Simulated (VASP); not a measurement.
A run of VASP 6.6.1:

Contents of POSCAR:

```
PbSe2
1.0
    6.6229628169      0.0000000000      0.0000000000
    0.0000000000      6.6229628169      0.0000000000
    0.0000000000      0.0000000000      4.2362705455
Pb Se
2 4
Direct
    0.0000000000      0.0000000000      0.0000000000
    0.5000000000      0.5000000000      0.5000000000
    0.3034964799      0.3034964799      0.0000000000
    0.1965035201      0.8034964799      0.5000000000
    0.8034964799      0.1965035201      0.5000000000
    0.6965035201      0.6965035201      0.0000000000
```

Contents of INCAR.step1:

```
ALGO = Normal
EDIFF = 1E-5
ENCUT = 550
GGA = PE
GGA_COMPAT = False
ISMEAR = -1
LASPH = True
LCHARG = False
LREAL = False
LWAVE = True
NBANDS = 35
NELM = 120
PREC = Accurate
SIGMA = 0.02
```

INCAR.step2

```
ALGO = Normal
EDIFF = 1E-6
ENCUT = 550
GGA_COMPAT = False
ISIF = 2
ISMEAR = -1
ISTART = 1
LASPH = True
LCHARG = True
LELF = True
LMIXTAU = True
LREAL = False
LVHAR = True
LWAVE = False
METAGGA = R2SCAN
NBANDS = 35
NELM = 120
PREC = Accurate
SIGMA = 0.02
```

File KPOINTS:

```
k-points
0
Gamma
  4 4 6
```

Potentials or basis: VASP PAW PBE potentials, release 64 (Pb_d, Se).

The run is started by

```sh
$ cat potpaw_PBE.64/Pb_d/POTCAR potpaw_PBE.64/Se/POTCAR > POTCAR
$ cp INCAR.step1 INCAR
$ mpirun -np 1 vasp_std > vasp.out
$ cp INCAR.step2 INCAR
$ mpirun -np 1 vasp_std > vasp.out
```

Hardware: 1 thread of Oxide Virtual Turin-like Processor, on a shared host.

Question: Estimate the wall time of this run.

Answer: Run time: 15 min on 1 thread of Oxide Virtual Turin-like Processor (shared host), peak memory 0.38 GiB. Counts: k points 24.
